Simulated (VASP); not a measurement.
Crystal: SiRu.

```
Ru Si
1.0
     2.93544    0.00000    0.00000
     0.00000    2.93544    0.00000
     0.00000    0.00000    2.93544
Ru Si
1 1
Direct
  0.00000 0.00000 0.00000
  0.50000 0.50000 0.50000
```

This cell differs from its parent crystal: volume scaled by 1.02.

Base run:

```yaml
Program: VASP 6.6.1
Functional: r2SCAN
Potentials_or_basis: VASP PAW PBE potentials, release 64 (Ru_pv, Si)
Cutoff: 550 eV
k_mesh: 9 × 9 × 9
Occupations: fermi-dirac, width 0.05 eV
Spin: no spin polarisation
```

Its results: band gap on the k mesh zero (band 9 reaches 13.34 eV, above the bottom of band 10 at 12.98 eV); pressure -4.9 GPa.

Question: The run is repeated on the same cell with these changes: functional from r2SCAN to PBE; cutoff from 550 eV to 500 eV. What comes out?

Answer: Band gap on the k mesh zero (band 9 reaches 13.32 eV, above the bottom of band 10 at 13.02 eV); pressure 0.4 GPa.

Caveats: the PAW data sets were made with another functional, which shifts forces and pressure a little (some runs).

Wall times with 2 atoms in the input: PBE single point, 5.1 s on one MPI rank of Intel Xeon 6975P-C (Granite Rapids); r2SCAN single point, 70 s on one MPI rank of AMD EPYC 7R43 (Zen 3). Launch command: `mpirun -np 1 vasp_std > vasp.out`. This isn't a like-for-like benchmark. The hosts were shared, so the times are rough.
